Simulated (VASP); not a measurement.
Input of a VASP 6.6.1 run:

POSCAR

```
GaN
1.0
    3.1432633348      0.0000000000      0.0000000000
   -1.5716316674      2.7221458987      0.0000000000
    0.0000000000      0.0000000000      5.1190132553
Ga N
2 2
Direct
    0.6666666667      0.3333333333      0.4991458256
    0.3333333333      0.6666666667      0.9991458256
    0.6666666667      0.3333333333      0.8758541744
    0.3333333333      0.6666666667      0.3758541744
```

INCAR.step1

```
SYSTEM = GaN
  PREC = Accurate
  ENCUT = 520
  ISMEAR = 0
  SIGMA = 0.02
  LREAL = .False.
  LASPH = .True.
  NELM = 80
  NBANDS = 26
  GGA = PE
  ALGO = Normal
  EDIFF = 1E-4
  LWAVE = .True.
  LCHARG = .False.
```

The input INCAR.step2:

```
SYSTEM = GaN
  PREC = Accurate
  ENCUT = 520
  EDIFF = 1E-7
  ISMEAR = 0
  SIGMA = 0.02
  LREAL = .False.
  LASPH = .True.
  NELM = 80
  ALGO = Normal
  ISIF = 2
  LWAVE = .False.
  LCHARG = .False.
  METAGGA = R2SCAN
  LMIXTAU = .True.
  NBANDS = 26
  ISTART = 1
```

File KPOINTS:

```
regular mesh
0
Gamma
  12 12 6
  0 0 0
```

Potentials or basis: VASP PAW PBE potentials, release 64 (Ga_d, N).

Run with:

```sh
$ cat potpaw_PBE.64/Ga_d/POTCAR potpaw_PBE.64/N/POTCAR > POTCAR
$ cp INCAR.step1 INCAR
$ mpirun -np 1 vasp_std > vasp.out
$ cp INCAR.step2 INCAR
$ mpirun -np 1 vasp_std > vasp.out
```

Task: What does it give for the pressure?

Result: 9.3 GPa.

Task: What does it give for the largest force?

Result: 0.007 eV/Å.

Task: Predict the band gap on the k mesh.

Result: 2.61 eV.

Forces in eV/Å, atoms in the order of the input:
```
Ga   0.000  0.000  0.007
Ga   0.000  0.000  0.007
N    0.000  0.000 -0.007
N    0.000  0.000 -0.007
```

Caveat: the cell stands under pressure; the PAW data sets were made with another functional, which shifts forces and pressure a little.

Run time: the r2SCAN single point behind this (4 atoms in its input) took 2.1 min of wall time on one MPI rank of Intel Xeon 6975P-C (Granite Rapids). The host was shared, so the time is rough.
